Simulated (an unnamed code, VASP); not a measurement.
## One calculation of TiO, two programs

File INCAR:

```
SYSTEM = TiO
PREC = Accurate
ENCUT = 520
EDIFF = 1E-7
ISMEAR = 0
SIGMA = 0.1
LREAL = .False.
LASPH = .True.
NELM = 80
ALGO = Normal
ISIF = 2
LWAVE = .False.
LCHARG = .False.
GGA = PS
NBANDS = 16
```

KPOINTS

```
Automatic mesh
0
Gamma
  4 4 4
  0 0 0
```

Contents of POSCAR:

```
TiO
1.0
    3.0543329017     -0.0506268666      0.0118645954
   -1.5710106034      2.6498467261     -0.0139353822
    0.0126737107     -0.0098713744      3.2778685779
Ti O
1 1
Direct
    0.6620042567      0.2992635663     -0.0324780062
   -0.0537248611     -0.0316539179      0.4519320131
```

Input for the unnamed code:

```yaml
crystal:
  lattice:
    - [3.0543329017, -0.0506268666, 0.0118645954]
    - [-1.5710106034, 2.6498467261, -0.0139353822]
    - [0.0126737107, -0.0098713744, 3.2778685779]
  atoms:
    - { symbol: Ti, position: [0.6620042567, 0.2992635663, -0.0324780062] }
    - { symbol: O, position: [-0.0537248611, -0.0316539179, 0.4519320131] }
basis:
  ecutwfc: 420
kpoints:
  mp_grid: { grid: [4, 4, 4] }
hamiltonian:
  xc: pbesol
scf:
  occupations: { method: gaussian, width: 0.1 }
output:
  forces: true
  stress: true
  eigenvalues: true
```

Change from the starting cell: kmesh displaced: [4, 4, 4] Gamma-centred.

Alike in both runs: task single point; functional PBEsol; k mesh 4 × 4 × 4; occupations gaussian, width 0.1 eV; no spin polarisation.

```csv
,VASP,unnamed code
version,VASP 6.6.1,unnamed code
potentials or method,"VASP PAW PBE potentials, release 64 (Ti_sv, O), cutoff 520 eV","scalar-relativistic, plane waves, PAW"
valence electrons in the cell,18,18
```

|  | VASP | unnamed code | unnamed code less VASP |
| --- | --- | --- | --- |
| gap on the k mesh at the Fermi level (eV) | 0.42 | 0.42 | +0.001 |
| least direct gap on the mesh (eV) | 0.42 | 0.42 | +0.001 |
| rms of the force components (eV/Å) | 0.214 | 0.212 | -0.0026 |

VASP's potentials were made for PBE, not for PBEsol. Atom by atom the forces differ by 0.005 eV/Å (rms over components).

The k mesh is coarse, so the values compare programs but aren't converged.

Run times:

|  | unnamed code | VASP |
| --- | --- | --- |
| wall time | 2 s | not given |
| run on | 1 thread | 1 core |
| processor | Intel Xeon Platinum 8259CL (Skylake/Cascade Lake) | Intel Xeon 6975P-C (Granite Rapids) |
| launch command | `dft run input.yaml --threads 1 --pin off --max-ram 2560MiB --backend cpu --events-out ev --progress --plain --runs-dir out` | `mpirun -np 1 vasp_std > vasp.out` |

Each time is that of a single run on a host shared with other jobs, which can slow it. A run may also have computed things that aren't shown. The unnamed code was a development build.
